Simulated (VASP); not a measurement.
# HfSeS in VASP: a series of runs

HfSeS is run at these levels: PBE+D3(BJ); tasks: single point.

Program: VASP 6.6.1. These are calculated values, not measurements. Logs are shortened: lines on timing, memory, paths and dates and some standing lists are left out, and cuts for length are marked.

### Step 1. The cell of the first run

The cell holds a slab with vacuum, 3 atoms: a = 3.648 Å, b = 3.648 Å, c = 32.000 Å, α = 90.00°, β = 90.00°, γ = 120.00°.

### Step 2. Single point, PBE+D3(BJ)

INCAR

```
ALGO = Normal
DIPOL = 0.5 0.5 0.500
EDIFF = 1E-6
ENCUT = 400
GGA = PE
GGA_COMPAT = F
IDIPOL = 3
ISIF = 2
ISMEAR = 0
IVDW = 12
LASPH = T
LCHARG = F
LDIPOL = T
LREAL = F
LWAVE = F
NBANDS = 18
NELM = 120
NELMDL = -8
PREC = Accurate
SIGMA = 0.02
```

KPOINTS

```
k-points
0
Gamma
  9 9 1
```

POSCAR

```
HfSeS
1.0
    3.6480000000      0.0000000000      0.0000000000
   -1.8240000000      3.1592606730      0.0000000000
    0.0000000000      0.0000000000     32.0000000000
Hf S Se
1 1 1
Direct
    0.0000000000      0.0000000000      0.5026975149
    0.3333333333      0.6666666667      0.5535269979
    0.3333333333      0.6666666667      0.4440582479
```

Potentials or basis: VASP PAW PBE potentials, release 64 (Hf_pv, S, Se).

Command:

```bash
> cat potpaw_PBE.64/Hf_pv/POTCAR potpaw_PBE.64/S/POTCAR potpaw_PBE.64/Se/POTCAR > POTCAR
> mpirun -np 1 vasp_std > vasp.out
```

OUTCAR:

```text
EDIFF = 1E-6
   ENCUT = 400
   GGA = PE
   ISIF = 2
   ISMEAR = 0
   IVDW = 12
   LASPH = T
   LREAL = F
   NELM = 120
   NELMDL = -8
   PREC = Accurate
 IVDW          = 12

 ion  position               nearest neighbor table
   1  0.000  0.000  0.503-   2 2.66   2 2.66   2 2.66   3 2.82   3 2.82   3 2.82
   2  0.333  0.667  0.554-   1 2.66   1 2.66   1 2.66
   3  0.333  0.667  0.444-   1 2.82   1 2.82   1 2.82

  LATTYP: Found a hexagonal cell.
 ALAT       =     3.6480000000
 C/A-ratio  =     8.7719298246

  Lattice vectors:

 A1 = (   3.6480000000,   0.0000000000,   0.0000000000)
 A2 = (  -1.8240000000,   3.1592606730,   0.0000000000)
 A3 = (   0.0000000000,   0.0000000000,  32.0000000000)

Analysis of symmetry for initial positions (statically):
=====================================================================
 Subroutine PRICEL returns:
 Original cell was already a primitive cell.

 Routine SETGRP: Setting up the symmetry group for a
 hexagonal supercell.

 Subroutine GETGRP returns: Found  6 space group operations
 (whereof  6 operations were pure point group operations)
 out of a pool of 24 trial point group operations.

The static configuration has the point symmetry C_3v.

Analysis of symmetry for dynamics (positions and initial velocities):
=====================================================================
 Subroutine PRICEL returns:
 Original cell was already a primitive cell.

 Routine SETGRP: Setting up the symmetry group for a
 hexagonal supercell.

 Subroutine GETGRP returns: Found  6 space group operations
 (whereof  6 operations were pure point group operations)
 out of a pool of 24 trial point group operations.

The dynamic configuration has the point symmetry C_3v.

 Subroutine INISYM returns: Found  6 space group operations
 (whereof  6 operations are pure point group operations),
 and found     1 'primitive' translations

----------------------------------------------------------------------------------------

                                     Primitive cell

  volume of cell :     368.7995

  direct lattice vectors                    reciprocal lattice vectors
     3.648000000  0.000000000  0.000000000     0.274122807  0.158264876  0.000000000
    -1.824000000  3.159260673  0.000000000     0.000000000  0.316529753  0.000000000
     0.000000000  0.000000000 32.000000000     0.000000000  0.000000000  0.031250000

  length of vectors
     3.648000000  3.648000000 32.000000000     0.316529753  0.316529753  0.031250000

  position of ions in fractional coordinates (direct lattice)
     0.000000000  0.000000000  0.502697515
     0.333333333  0.666666667  0.553526998
     0.333333333  0.666666667  0.444058248

  ion indices of the primitive-cell ions
   primitive index   ion index
                 1           1
                 2           2
                 3           3

----------------------------------------------------------------------------------------

 KPOINTS: k-points

Automatic generation of k-mesh.
 Grid dimensions read from file:
 generate k-points for:    9    9    1

 Generating k-lattice:

  Cartesian coordinates                     Fractional coordinates (reciprocal lattice)
     0.030458090  0.017584986  0.000000000     0.111111111  0.000000000  0.000000000
     0.000000000  0.035169973  0.000000000     0.000000000  0.111111111  0.000000000
     0.000000000  0.000000000  0.031250000     0.000000000  0.000000000  1.000000000

  Length of vectors
     0.035169973  0.035169973  0.031250000

  Shift w.r.t. Gamma in fractional coordinates (k-lattice)
     0.000000000  0.000000000  0.000000000

 Subroutine IBZKPT returns following result:
 ===========================================

 Found     12 irreducible k-points:

 Following reciprocal coordinates:
            Coordinates               Weight
  0.000000  0.000000  0.000000      1.000000
  0.111111 -0.000000  0.000000      6.000000
  0.222222  0.000000  0.000000      6.000000
  0.333333 -0.000000  0.000000      6.000000
  0.444444  0.000000  0.000000      6.000000
  0.111111  0.111111  0.000000      6.000000
  0.222222  0.111111  0.000000     12.000000
  0.333333  0.111111  0.000000     12.000000
  0.444444  0.111111  0.000000      6.000000
  0.222222  0.222222  0.000000      6.000000
  0.333333  0.222222  0.000000     12.000000
  0.333333  0.333333  0.000000      2.000000
   k-points           NKPTS =     12   k-points in BZ     NKDIM =     12   number of bands    NBANDS=     18
   number of dos      NEDOS =    301   number of ions     NIONS =      3
   total plane-waves  NPLWV = 120960
   dimension x,y,z NGX =    24 NGY =   24 NGZ =  210
   dimension x,y,z NGXF=    48 NGYF=   48 NGZF=  420
   ions per type =               1   1   1
   NGX,Y,Z   is equivalent  to a cutoff of  10.94, 10.94, 10.91 a.u.
   NGXF,Y,Z  is equivalent  to a cutoff of  21.87, 21.87, 21.82 a.u.
 SYSTEM =  unknown system
   PREC   = accura    normal or accurate (medium, high low for compatibility)
   ISTART =      0    job   : 0-new  1-cont  2-samecut
   ICHARG =      2    charge: 1-file 2-atom 10-const
   ISPIN  =      1    spin polarized calculation?
   LNONCOLLINEAR =      F non collinear calculations
   LSORBIT =      F    spin-orbit coupling
   LASPH  =      T    aspherical Exc in radial PAW
   ENCUT  =  400.0 eV  29.40 Ry    5.42 a.u.   5.95  5.95 52.18*2*pi/ulx,y,z
   NELM   =    120;   NELMIN=  2; NELMDL= -8     # of ELM steps
   EDIFF  = 0.1E-05   stopping-criterion for ELM
   LREAL  =      F    real-space projection
   EDIFFG = 0.1E-04   stopping-criterion for IOM
   NSW    =      0    number of steps for IOM
   IBRION =     -1    ionic relax: 0-MD 1-quasi-New 2-CG
   NFREE  =      0    steps in history (QN), initial steepest desc. (CG)
   ISIF   =      2    stress and relaxation
   ISYM   =      2    0-nonsym 1-usesym 2-fastsym
   POTIM  = 0.5000    time-step for ionic-motion
   TEBEG  =    0.0;   TEEND  =   0.0 temperature during run
   PSTRESS=    0.0 pullay stress
   NELECT =      22.0000    total number of electrons
   NUPDOWN=      -1.0000    fix difference up-down
   EMIN   =  10.00;   EMAX   =-10.00  energy-range for DOS
   EFERMI =   0.00;   METHOD = LEGACY
   ISMEAR =     0;   SIGMA  =   0.02  broadening in eV -4-tet -1-fermi 0-gaus
   EFERMI_NEDOS =   21; number of points for ismear=-14 and -15
   IALGO  =     38    algorithm
   IMIX   =      4    mixing-type and parameters
     AMIX     =   0.40;   BMIX     =  1.00
     AMIX_MAG =   1.60;   BMIX_MAG =  1.00
  volume/ion in A,a.u.               =     122.93       829.59
  Fermi-wavevector in a.u.,A,eV,Ry     =   0.639665  1.208791  5.567106  0.409171
  Thomas-Fermi vector in A             =   1.705415
   LORBIT       =      0    0 simple, 1 ext, 2 COOP (PROOUT), +10 PAW based schemes
   GGA     = PE    functional components
   LHFCALC =     F    Hartree Fock is set to
   AEXX    =    0.0000 exact exchange contribution
   IVDW    =    12    specifies the selected vdW correction
   LEPSILON=     F    determine dielectric tensor
   LRPA    =     F    only Hartree local field effects (RPA)
 non-spin polarized calculation
 Gauss-broadening in eV      SIGMA  =   0.02
  energy-cutoff  :      400.00
  volume of cell :      368.80
 maximum number of plane-waves:      6768
 NGX is ok and might be reduce to    24
   NGX = 11   NGY = 11   NGZ =105

 dipolmoment           0.000000      0.000000     -0.004134 electrons x Angstroem

 number of electron      21.9999998 magnetization

 dipolmoment           0.000000      0.000000      0.004463 electrons x Angstroem

 Free energy of the ion-electron system (eV)
  ---------------------------------------------------
  ext. energy  EPLUGINS =         0.00000000
  ---------------------------------------------------
  free energy    TOTEN  =       -21.09469535 eV

  energy without entropy =      -21.09469535  energy(sigma->0) =      -21.09469535

 E-fermi :  -4.2901     XC(G=0):  -2.2569

 val. band max:       -4.4340148653   @ k =   0.0000   0.0000   0.0000
 cond. band min:      -3.8024675747   @ k =   0.4444   0.0000   0.0000
 fundamental gap:      0.6315472906
 Fermi energy:        -4.2900655548

 k-point     1 :       0.0000    0.0000    0.0000
  band No.  band energies     occupation
      1     -35.3886      2.00000
      2     -35.3886      2.00000
      3     -35.3365      2.00000
      4     -16.9401      2.00000
      5     -16.0770      2.00000
      6      -8.6601      2.00000
[... 10 lines left out ...]
     17      -0.6034      0.00000
     18       1.4029      0.00000

 k-point     2 :       0.1111   -0.0000    0.0000
  band No.  band energies     occupation
      1     -35.4068      2.00000
      2     -35.3929      2.00000
      3     -35.3332      2.00000
      4     -16.8313      2.00000
      5     -16.0300      2.00000
      6      -8.4967      2.00000
[... 10 lines left out ...]
     17       0.0738      0.00000
     18       1.6411      0.00000

 k-point     3 :       0.2222    0.0000    0.0000
  band No.  band energies     occupation
      1     -35.4524      2.00000
      2     -35.4037      2.00000
      3     -35.3247      2.00000
      4     -16.5429      2.00000
      5     -15.9032      2.00000
      6      -8.0908      2.00000
[... 10 lines left out ...]
     17       1.1573      0.00000
     18       2.2015      0.00000

 k-point     4 :       0.3333   -0.0000    0.0000
  band No.  band energies     occupation
      1     -35.5037      2.00000
      2     -35.4159      2.00000
      3     -35.3150      2.00000
      4     -16.1910      2.00000
      5     -15.7391      2.00000
      6      -8.1560      2.00000
[... 123 lines left out ...]
      4     -16.0355      2.00000
      5     -15.6538      2.00000
      6      -8.0113      2.00000
[... 10 lines left out ...]
     17       2.0894      0.00000
     18       2.8904      0.00000

 k-point    11 :       0.3333    0.2222    0.0000
  band No.  band energies     occupation
      1     -35.5186      2.00000
      2     -35.4607      2.00000
      3     -35.3059      2.00000
      4     -15.8582      2.00000
      5     -15.5402      2.00000
      6      -8.1463      2.00000
[... 10 lines left out ...]
     17       1.6902      0.00000
     18       3.0911      0.00000

 k-point    12 :       0.3333    0.3333    0.0000
  band No.  band energies     occupation
      1     -35.5029      2.00000
      2     -35.4875      2.00000
      3     -35.3042      2.00000
      4     -15.8009      2.00000
      5     -15.4948      2.00000
      6      -7.7857      2.00000
[... 10 lines left out ...]
     17       1.8923      0.00000
     18       2.5757      0.00000

------------------------ aborting loop because EDIFF is reached ----------------------------------------

 vacuum level on the upper side and lower side of the slab       (xc-potential included)         0.027        -0.041

 Edisp (eV)   -0.69500

 E8    (eV) :    -0.3278

  FORCE on cell =-STRESS in cart. coord.  units (eV):
  Direction    XX          YY          ZZ          XY          YZ          ZX
  --------------------------------------------------------------------------------------
  -------------------------------------------------------------------------------------
  Total      -3.09736    -3.09736    -6.43428     0.00000     0.00000     0.00000
  in kB     -13.45588   -13.45588   -27.95249     0.00000     0.00000     0.00000
  external pressure =      -18.29 kB  Pullay stress =        0.00 kB

 VOLUME and BASIS-vectors are now :
 -----------------------------------------------------------------------------
  energy-cutoff  :      400.00
  volume of cell :      368.80
      direct lattice vectors                 reciprocal lattice vectors
     3.648000000  0.000000000  0.000000000     0.274122807  0.158264876  0.000000000
    -1.824000000  3.159260673  0.000000000     0.000000000  0.316529753  0.000000000
     0.000000000  0.000000000 32.000000000     0.000000000  0.000000000  0.031250000

 POSITION                                       TOTAL-FORCE (eV/Angst)
 -----------------------------------------------------------------------------------
      0.00000      0.00000     16.08632        -0.000000      0.000000     -0.089865
     -0.00000      2.10617     17.71286        -0.000000      0.000000     -1.782308
     -0.00000      2.10617     14.20986         0.000000     -0.000000      1.872172
 -----------------------------------------------------------------------------------
    total drift:                                0.000000     -0.000000     -0.000387

  FREE ENERGIE OF THE ION-ELECTRON SYSTEM (eV)
  ---------------------------------------------------
  free  energy   TOTEN  =       -21.7896950654 eV

  energy  without entropy=      -21.7896950654  energy(sigma->0) =      -21.78969507

 vacuum level on the upper side and lower side of the slab         1.823         1.753
```

It took 99 s on 1 thread of Intel Xeon 8481C, shared host; peak memory 0.35 GiB.

Results:

- Free energy: -21.7897 eV
- Largest force: 1.872 eV/Å
- Band gap on the k mesh: 0.63 eV (least direct gap 1.01 eV)
- Dispersion energy per atom: -0.232 eV

Forces in eV/Å, atoms in the order of the input:
```
Hf   0.000  0.000 -0.090
S    0.000  0.000 -1.782
Se   0.000  0.000  1.872
```

Caveat: semilocal functionals underestimate gaps, and a narrow one can read as zero; spin-orbit coupling is left out, which moves the levels of the heavy elements.

### Step 3. Single point, PBE+D3(BJ)

This run uses another cell than the first one.

INCAR

```
SYSTEM = HfSeS
PREC = Accurate
ENCUT = 400
EDIFF = 1E-6
ISMEAR = 0
SIGMA = 0.02
LREAL = .FALSE.
LASPH = .TRUE.
NELM = 120
ALGO = Normal
ISIF = 2
LWAVE = .FALSE.
LCHARG = .FALSE.
LDIPOL = .TRUE.
IDIPOL = 3
DIPOL = 0.5 0.5 0.500
GGA = PE
IVDW = 12
NBANDS = 18
GGA_COMPAT = .FALSE.
NELMDL = -8
```

KPOINTS

```
Automatic mesh
0
G
  9 9 1
  0 0 0
```

POSCAR

```
HfSeS
1.0
    3.5770000000      0.0000000000      0.0000000000
   -1.7885000000      3.0977728693      0.0000000000
    0.0000000000      0.0000000000     32.0000000000
Hf S Se
1 1 1
Direct
    0.0000000000      0.0000000000      0.5024143740
    0.3333333333      0.6666666667      0.5495582479
    0.3333333333      0.6666666667      0.4480269979
```

Potentials or basis: VASP PAW PBE potentials, release 64 (Hf_pv, S, Se).

Command:

```bash
> cat potpaw_PBE.64/Hf_pv/POTCAR potpaw_PBE.64/S/POTCAR potpaw_PBE.64/Se/POTCAR > POTCAR
> mpirun -np 1 vasp_std > vasp.out
```

It used 100 s of CPU time on 1 thread of Intel Xeon 8481C, with other jobs on the host.

It converged, with:

* Free energy: -22.1096 eV
* Largest force: 0.050 eV/Å
* Band gap on the k mesh: 0.93 eV (least direct gap 1.27 eV)
* Dispersion energy per atom: -0.249 eV

Forces in eV/Å, atoms in the order of the input:
```
Hf   0.000  0.000  0.012
S    0.000  0.000 -0.050
Se   0.000  0.000  0.038
```

Levels at points of the mesh, in eV from the valence-band top:
```
           k point  band 7  band 8  band 9  band 10  band 11  band 12  band 13  band 14  band 15  band 16
(0.00, 0.00, 0.00)   -1.59   -1.59   -0.50     0.00     0.00     2.52     4.14     4.14     4.26     4.26
```

Caveat: spin-orbit coupling is left out, which moves the levels of the heavy elements.

### Step 4. Single point, PBE+D3(BJ)

This run uses another cell than the first one.

INCAR

```
PREC     = Accurate       # precision mode
ENCUT    = 400            # plane-wave cutoff, eV
EDIFF    = 1E-6           # SCF threshold, eV
ISMEAR   = 0              # smearing method
SIGMA    = 0.02           # smearing width, eV
LREAL    = False          # projectors in reciprocal space
LASPH    = True           # aspherical terms in the spheres
NELM     = 120            # most SCF steps
ALGO     = Normal         # electronic algorithm
ISIF     = 2              # what is computed and relaxed
LWAVE    = False          # write WAVECAR
LCHARG   = False          # write CHGCAR
LDIPOL   = True         
IDIPOL   = 3            
DIPOL    = 0.5 0.5 0.500
GGA      = PE             # functional
IVDW     = 12             # dispersion correction
NBANDS   = 18             # bands
GGA_COMPAT= False        
NELMDL   = -8
```

KPOINTS

```
Automatic mesh
0
Gamma
  9 9 1
```

POSCAR

```
HfSeS
1.0
    3.7200000000      0.0000000000      0.0000000000
   -1.8600000000      3.2216145021      0.0000000000
    0.0000000000      0.0000000000     32.0000000000
Hf S Se
1 1 1
Direct
    0.0000000000      0.0000000000      0.5026027630
    0.3333333333      0.6666666667      0.5521988729
    0.3333333333      0.6666666667      0.4453863729
```

Command:

```bash
> cat potpaw_PBE.64/Hf_pv/POTCAR potpaw_PBE.64/S/POTCAR potpaw_PBE.64/Se/POTCAR > POTCAR
> mpirun -np 1 vasp_std > vasp.out
```

Run time: 82 s. Hardware: 1 thread of Intel Xeon (Emerald Rapids), shared host; peak memory 0.35 GiB.

Results (log left out):

| Property | Result |
| --- | --- |
| Free energy | -21.7876 eV |
| Largest force | 1.524 eV/Å |
| Band gap on the k mesh | 0.92 eV (least direct gap 1.27 eV) |
| Dispersion energy per atom | -0.224 eV |

Forces in eV/Å, atoms in the order of the input:
```
Hf   0.000  0.000 -0.039
S    0.000  0.000 -1.485
Se   0.000  0.000  1.524
```

Levels at points of the mesh, in eV from the valence-band top:
| k point | band 7 | band 8 | band 9 | band 10 | band 11 | band 12 | band 13 | band 14 | band 15 | band 16 |
| --- | --- | --- | --- | --- | --- | --- | --- | --- | --- | --- |
| (0.00, 0.00, 0.00) | -1.40 | -1.40 | -0.52 | 0.00 | 0.00 | 2.27 | 3.61 | 3.61 | 3.78 | 3.78 |

Caveat: spin-orbit coupling is left out, which moves the levels of the heavy elements.

### Step 5. Single point, PBE+D3(BJ)

This run uses another cell than the first one.

INCAR

```
SYSTEM = HfSeS
PREC = Accurate ; ENCUT = 400
EDIFF = 1E-6 ; ISMEAR = 0
SIGMA = 0.02 ; LREAL = .FALSE.
LASPH = .TRUE. ; NELM = 120
ALGO = Normal ; ISIF = 2
LWAVE = .FALSE. ; LCHARG = .FALSE.
LDIPOL = .TRUE. ; IDIPOL = 3
DIPOL = 0.5 0.5 0.500 ; GGA = PE
IVDW = 12 ; NBANDS = 18
GGA_COMPAT = .FALSE. ; NELMDL = -8
```

KPOINTS

```
Automatic mesh
0
G
  9 9 1
  0 0 0
```

POSCAR

```
HfSeS
1.0
    3.5050000000      0.0000000000      0.0000000000
   -1.7525000000      3.0354190403      0.0000000000
    0.0000000000      0.0000000000     32.0000000000
Hf S Se
1 1 1
Direct
    0.0000000000      0.0000000000      0.5022259850
    0.3333333333      0.6666666667      0.5469176229
    0.3333333333      0.6666666667      0.4506676229
```

Command:

```bash
> cat potpaw_PBE.64/Hf_pv/POTCAR potpaw_PBE.64/S/POTCAR potpaw_PBE.64/Se/POTCAR > POTCAR
> mpirun -np 1 vasp_std > vasp.out
```

It took 2.4 min on 1 thread of Intel Xeon 8481C, shared host; peak memory 0.34 GiB.

It converged, with:

- Free energy: -21.9158 eV
- Largest force: 1.784 eV/Å
- Band gap on the k mesh: 0.85 eV (least direct gap 1.18 eV)
- Dispersion energy per atom: -0.265 eV

Forces in eV/Å, atoms in the order of the input:
```
Hf   0.000  0.000  0.174
S    0.000  0.000  1.610
Se   0.000  0.000 -1.784
```

Levels at points of the mesh, in eV from the valence-band top:
| k point | band 9 | band 10 | band 11 | band 12 | band 13 | band 14 |
| --- | --- | --- | --- | --- | --- | --- |
| (0.00, 0.00, 0.00) | -0.45 | -0.23 | -0.23 | 2.70 | 4.32 | 4.32 |

Caveat: spin-orbit coupling is left out, which moves the levels of the heavy elements.

### Step 6. The runs side by side

| cell | gap on the mesh (eV) | largest force (eV/Å) |
| --- | --- | --- |
| a = 3.648, b = 3.648, c = 32.000 Å, angles 90.0, 90.0, 120.0°, 3 atoms, atomic positions A | 0.63 | 1.87 |
| a = 3.577, b = 3.577, c = 32.000 Å, angles 90.0, 90.0, 120.0°, 3 atoms, atomic positions B | 0.93 | 0.05 |
| a = 3.720, b = 3.720, c = 32.000 Å, angles 90.0, 90.0, 120.0°, 3 atoms, atomic positions C | 0.92 | 1.52 |
| a = 3.505, b = 3.505, c = 32.000 Å, angles 90.0, 90.0, 120.0°, 3 atoms, atomic positions D | 0.85 | 1.78 |

Alike in all rows: task single point; level PBE+D3(BJ); potentials or basis VASP PAW PBE potentials, release 64 (Hf_pv, S, Se); no spin polarisation; k mesh 9 × 9 × 1; cutoff (eV) 400; smearing gaussian 0.02 eV.

Caveats: spin-orbit coupling is left out, which moves the levels of the heavy elements; semilocal functionals underestimate gaps, and a narrow one can read as zero (at least some runs).

Total energies depend on the potentials used, so only differences within one code and one set of settings carry meaning.
